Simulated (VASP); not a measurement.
A run of VASP 6.6.1:

File INCAR:

```
PREC = Accurate
ENCUT = 520
EDIFF = 1E-6
ISMEAR = 0
SIGMA = 0.1
LREAL = F
LASPH = T
NELM = 60
ALGO = Normal
ISIF = 2
LWAVE = F
LCHARG = F
GGA = PE
NBANDS = 35
```

Contents of KPOINTS:

```
regular mesh
0
Gamma
  8 8 8
```

File POSCAR:

```
RuS2
1.0
    5.0444548603      0.0000000000      0.0000000000
    0.0000000000      5.0444548603      0.0000000000
    0.0000000000      0.0000000000      5.0444548603
Ru S
2 4
Direct
    0.0000000000      0.0000000000      0.0000000000
    0.5000000000      0.5000000000      0.5000000000
    0.2500000000      0.2500000000      0.2500000000
    0.2500000000      0.7500000000      0.7500000000
    0.7500000000      0.7500000000      0.2500000000
    0.7500000000      0.2500000000      0.7500000000
```

Potentials or basis: VASP PAW PBE potentials, release 64 (Ru_pv, S).

Launch:

```console
$ cat potpaw_PBE.64/Ru_pv/POTCAR potpaw_PBE.64/S/POTCAR > POTCAR
$ mpirun -np 1 vasp_std > vasp.out
```

Hardware: 1 thread of Intel(R) Xeon(R) Platinum 8259CL CPU @ 2.50GHz (Skylake/Cascade Lake) (shared host).

Question: How long does it take, and how much memory?

Answer: It took 110 s on 1 thread of Intel(R) Xeon(R) Platinum 8259CL CPU @ 2.50GHz (Skylake/Cascade Lake) (shared host), peak memory 0.31 GiB. Counts: scf iterations 14, k points 35.
